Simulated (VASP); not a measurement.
# Zr in VASP: relaxation of the atoms with LDA

Aim: the relaxation of the atoms of Zr with LDA.

Everything below comes from runs of VASP 6.6.1. Logs are shortened: lines on timing, memory, paths and dates and some standing lists are left out, and cuts for length are marked.

**1. The cell of the first run**

The cell holds a slab with vacuum, 2 atoms: a = 3.144 Å, b = 3.144 Å, c = 18.547 Å, α = 90.00°, β = 90.00°, γ = 120.00°.

**2. Relaxation of the atoms, LDA**

INCAR

```
SYSTEM = Zr
ALGO     = Normal         ! electronic algorithm
DIPOL    = 0.5 0.5 0.500
EDIFF    = 1E-6           ! SCF threshold, eV
EDIFFG   = -0.01          ! ionic threshold
ENCUT    = 520            ! plane-wave cutoff, eV
IBRION   = 2              ! ionic algorithm
IDIPOL   = 3            
ISIF     = 2              ! what is computed and relaxed
ISMEAR   = -1             ! smearing method
LASPH    = .TRUE.         ! aspherical terms in the spheres
LCHARG   = .FALSE.        ! write CHGCAR
LDIPOL   = .TRUE.       
LREAL    = .FALSE.        ! projectors in reciprocal space
LWAVE    = .FALSE.        ! write WAVECAR
NELM     = 80             ! most SCF steps
NSW      = 32             ! ionic steps
PREC     = Accurate       ! precision mode
SIGMA    = 0.1            ! smearing width, eV
```

KPOINTS

```
k-points
0
G
  15 15 1
  0 0 0
```

POSCAR

```
Zr
1.0
    3.1435815868      0.0000000000      0.0000000000
   -1.5717907934      2.7224215131      0.0000000000
    0.0000000000      0.0000000000     18.5467000000
Zr
2
Direct
    0.8333333333      0.1666666667      0.4379715729
    0.1666666667      0.8333333333      0.5620284271
```

Potentials or basis: VASP PAW LDA potentials, release 64 (Zr_sv).

Command:

```console
$ cat potpaw_LDA.64/Zr_sv/POTCAR > POTCAR
$ mpirun -np 1 vasp_std > vasp.out
```

OUTCAR:

```text
SYSTEM = Zr
   EDIFF = 1E-6
   EDIFFG = -0.01
   ENCUT = 520
   IBRION = 2
   ISIF = 2
   ISMEAR = -1
   LASPH = .TRUE.
   LREAL = .FALSE.
   NELM = 80
   NSW = 32
   PREC = Accurate

 ion  position               nearest neighbor table
   1  0.833  0.167  0.438-   2 2.93   2 2.93   2 2.93
   2  0.167  0.833  0.562-   1 2.93   1 2.93   1 2.93

  LATTYP: Found a hexagonal cell.
 ALAT       =     3.1435815868
 C/A-ratio  =     5.8998627800

  Lattice vectors:

 A1 = (   3.1435815868,   0.0000000000,   0.0000000000)
 A2 = (  -1.5717907934,   2.7224215131,   0.0000000000)
 A3 = (   0.0000000000,   0.0000000000,  18.5467000000)

Analysis of symmetry for initial positions (statically):
=====================================================================
 Subroutine PRICEL returns:
 Original cell was already a primitive cell.

 Routine SETGRP: Setting up the symmetry group for a
 hexagonal supercell.

 Subroutine GETGRP returns: Found 12 space group operations
 (whereof  4 operations were pure point group operations)
 out of a pool of 24 trial point group operations.

The static configuration has the point symmetry C_2h.
 The point group associated with its full space group is D_3d.

Analysis of symmetry for dynamics (positions and initial velocities):
=====================================================================
 Subroutine PRICEL returns:
 Original cell was already a primitive cell.

 Routine SETGRP: Setting up the symmetry group for a
 hexagonal supercell.

 Subroutine GETGRP returns: Found 12 space group operations
 (whereof  4 operations were pure point group operations)
 out of a pool of 24 trial point group operations.

The dynamic configuration has the point symmetry C_2h.
 The point group associated with its full space group is D_3d.

 Subroutine INISYM returns: Found 12 space group operations
 (whereof  4 operations are pure point group operations),
 and found     1 'primitive' translations

----------------------------------------------------------------------------------------

                                     Primitive cell

  volume of cell :     158.7255

  direct lattice vectors                    reciprocal lattice vectors
     3.143581587  0.000000000  0.000000000     0.318108493  0.183660024  0.000000000
    -1.571790793  2.722421513  0.000000000     0.000000000  0.367320048  0.000000000
     0.000000000  0.000000000 18.546700000     0.000000000  0.000000000  0.053917948

  length of vectors
     3.143581587  3.143581587 18.546700000     0.367320048  0.367320048  0.053917948

  position of ions in fractional coordinates (direct lattice)
     0.833333333  0.166666667  0.437971573
     0.166666667  0.833333333  0.562028427

  ion indices of the primitive-cell ions
   primitive index   ion index
                 1           1
                 2           2

----------------------------------------------------------------------------------------

 KPOINTS: k-points

Automatic generation of k-mesh.
 Grid dimensions read from file:
 generate k-points for:   15   15    1

 Generating k-lattice:

  Cartesian coordinates                     Fractional coordinates (reciprocal lattice)
     0.021207233  0.012244002  0.000000000     0.066666667  0.000000000  0.000000000
     0.000000000  0.024488003  0.000000000     0.000000000  0.066666667  0.000000000
     0.000000000  0.000000000  0.053917948     0.000000000  0.000000000  1.000000000

  Length of vectors
     0.024488003  0.024488003  0.053917948

  Shift w.r.t. Gamma in fractional coordinates (k-lattice)
     0.000000000  0.000000000  0.000000000

 Subroutine IBZKPT returns following result:
 ===========================================
[... 57 lines left out ...]
   TEBEG  =    0.0;   TEEND  =   0.0 temperature during run
   PSTRESS=    0.0 pullay stress
   NELECT =      24.0000    total number of electrons
   NUPDOWN=      -1.0000    fix difference up-down
   EMIN   =  10.00;   EMAX   =-10.00  energy-range for DOS
   EFERMI =   0.00;   METHOD = LEGACY
   ISMEAR =    -1;   SIGMA  =   0.10  broadening in eV -4-tet -1-fermi 0-gaus
   EFERMI_NEDOS =   21; number of points for ismear=-14 and -15
   IALGO  =     38    algorithm
   IMIX   =      4    mixing-type and parameters
     AMIX     =   0.40;   BMIX     =  1.00
     AMIX_MAG =   1.60;   BMIX_MAG =  1.00
  volume/ion in A,a.u.               =      79.36       535.57
  Fermi-wavevector in a.u.,A,eV,Ry     =   0.872160  1.648144 10.349457  0.760664
  Thomas-Fermi vector in A             =   1.991370
   LORBIT       =      0    0 simple, 1 ext, 2 COOP (PROOUT), +10 PAW based schemes
   GGA     = CA    functional components
   LHFCALC =     F    Hartree Fock is set to
   AEXX    =    0.0000 exact exchange contribution
   IVDW    =     0    specifies the selected vdW correction
   LEPSILON=     F    determine dielectric tensor
   LRPA    =     F    only Hartree local field effects (RPA)
 conjugate gradient relaxation of ions
 non-spin polarized calculation
  energy-cutoff  :      520.00
  volume of cell :      158.73
 maximum number of plane-waves:      4298
 NGX is ok and might be reduce to    24

 dipolmoment           0.000000      0.000000      0.000000 electrons x Angstroem

--------------------------------------- Ionic step        1  -------------------------------------------

 number of electron      24.0000000 magnetization

 Free energy of the ion-electron system (eV)
  ---------------------------------------------------
  ext. energy  EPLUGINS =         0.00000000
  ---------------------------------------------------
  free energy    TOTEN  =       -16.76646349 eV

  energy without entropy =      -16.65719564  energy(sigma->0) =      -16.71182957

------------------------ aborting loop because EDIFF is reached ----------------------------------------

  FORCE on cell =-STRESS in cart. coord.  units (eV):
  Direction    XX          YY          ZZ          XY          YZ          ZX
  --------------------------------------------------------------------------------------
  -------------------------------------------------------------------------------------
  Total       -0.5652638     -0.5652638      0.0064893     -0.0000000      0.0000000      0.0000000
  in kB       -5.7057795     -5.7057795      0.0655034     -0.0000000      0.0000000      0.0000000
  external PRESSURE =      -3.7820185 kB  Pullay stress =       0.0000000 kB

 VOLUME and BASIS-vectors are now :
 -----------------------------------------------------------------------------
  energy-cutoff  :      520.00
  volume of cell :      158.73
      direct lattice vectors                 reciprocal lattice vectors
     3.143581587  0.000000000  0.000000000     0.318108493  0.183660024  0.000000000
    -1.571790793  2.722421513  0.000000000     0.000000000  0.367320048  0.000000000
     0.000000000  0.000000000 18.546700000     0.000000000  0.000000000  0.053917948

 POSITION                                       TOTAL-FORCE (eV/Angst)
 -----------------------------------------------------------------------------------
      2.35769      0.45374      8.12293         0.000000     -0.000000     -0.010556
     -0.78590      2.26868     10.42377        -0.000000      0.000000      0.010556
 -----------------------------------------------------------------------------------
    total drift:                               -0.000000     -0.000000     -0.000000

  FREE ENERGIE OF THE ION-ELECTRON SYSTEM (eV)
  ---------------------------------------------------
  free  energy   TOTEN  =       -16.7664634917 eV

  energy  without entropy=      -16.6571956448  energy(sigma->0) =      -16.71182957

--------------------------------------- Ionic step        2  -------------------------------------------

 number of electron      24.0000000 magnetization

 dipolmoment           0.000000      0.000000     -0.000000 electrons x Angstroem

 Free energy of the ion-electron system (eV)
  ---------------------------------------------------
  ext. energy  EPLUGINS =         0.00000000
  ---------------------------------------------------
  free energy    TOTEN  =       -16.76647166 eV

  energy without entropy =      -16.65702408  energy(sigma->0) =      -16.71174787

 E-fermi :  -0.3784     XC(G=0):  -4.2469

 val. band max:       -0.4320291732   @ k =   0.0667   0.0667   0.0000
 cond. band min:      -0.3705826203   @ k =   0.4000   0.0000   0.0000
 fundamental gap:      0.0614465528
 Fermi energy:        -0.3784391697

 k-point     1 :       0.0000    0.0000    0.0000
  band No.  band energies     occupation
      1     -48.9981      2.00000
      2     -48.8002      2.00000
      3     -27.6508      2.00000
      4     -26.7080      2.00000
      5     -26.6829      2.00000
      6     -26.6829      2.00000
[... 433 lines left out ...]
      3     -27.5899      2.00000
      4     -27.5229      2.00000
      5     -27.2012      2.00000
      6     -26.9830      2.00000
[... 8 lines left out ...]
     15       0.5817      0.00014
     16       2.8366      0.00000

 [... further k-points ...]

------------------------ aborting loop because EDIFF is reached ----------------------------------------

 vacuum level on the upper side and lower side of the slab       (xc-potential included)        -0.136        -0.136

  FORCE on cell =-STRESS in cart. coord.  units (eV):
  Direction    XX          YY          ZZ          XY          YZ          ZX
  --------------------------------------------------------------------------------------
  -------------------------------------------------------------------------------------
  Total       -0.5732351     -0.5732351     -0.0040134      0.0000000      0.0000000     -0.0000000
  in kB       -5.7862419     -5.7862419     -0.0405111      0.0000000      0.0000000     -0.0000000
  external PRESSURE =      -3.8709983 kB  Pullay stress =       0.0000000 kB

 VOLUME and BASIS-vectors are now :
 -----------------------------------------------------------------------------
  energy-cutoff  :      520.00
  volume of cell :      158.73
      direct lattice vectors                 reciprocal lattice vectors
     3.143581587  0.000000000  0.000000000     0.318108493  0.183660024  0.000000000
    -1.571790793  2.722421513  0.000000000     0.000000000  0.367320048  0.000000000
     0.000000000  0.000000000 18.546700000     0.000000000  0.000000000  0.053917948

 POSITION                                       TOTAL-FORCE (eV/Angst)
 -----------------------------------------------------------------------------------
      2.35769      0.45374      8.12242        -0.000000      0.000000     -0.005194
     -0.78590      2.26868     10.42428         0.000000      0.000000      0.005194
 -----------------------------------------------------------------------------------
    total drift:                               -0.000000     -0.000000     -0.000000

  FREE ENERGIE OF THE ION-ELECTRON SYSTEM (eV)
  ---------------------------------------------------
  free  energy   TOTEN  =       -16.7664716624 eV

  energy  without entropy=      -16.6570240843  energy(sigma->0) =      -16.71174787

 reached required accuracy - stopping structural energy minimisation

 vacuum level on the upper side and lower side of the slab         3.842         3.842
```

Wall time 2.5 min (1 thread of Intel Xeon 8481C, shared host); peak memory 0.24 GiB.

What came out:

- Free energy: -16.7665 eV
- Energy gained by relaxing: 0.0 meV/atom
- Ionic steps: 2
- Largest force after relaxing: 0.005 eV/Å
- Band gap on the k mesh: zero (bands 12 and 13 overlap by 0.68 eV)

Forces on the atoms (eV/Å):
```
Zr   0.000  0.000 -0.005
Zr   0.000  0.000  0.005
```

Final structure:
```
Zr
1.0
     3.14358    0.00000    0.00000
    -1.57179    2.72242    0.00000
     0.00000    0.00000   18.54670
Zr
2
Cartesian
  2.3577 0.4537 8.1224
  -0.7859 2.2687 10.4243
```

Levels at points of the mesh, in eV from the Fermi level:
| k point | band 10 | band 11 | band 12 | band 13 | band 14 | band 15 |
| --- | --- | --- | --- | --- | --- | --- |
| (0.00, 0.00, 0.00) | -3.46 | -0.40 | 0.27 | 0.65 | 0.65 | 0.93 |

The gap in the log of VASP goes by the Fermi energy; the results here count the filled bands.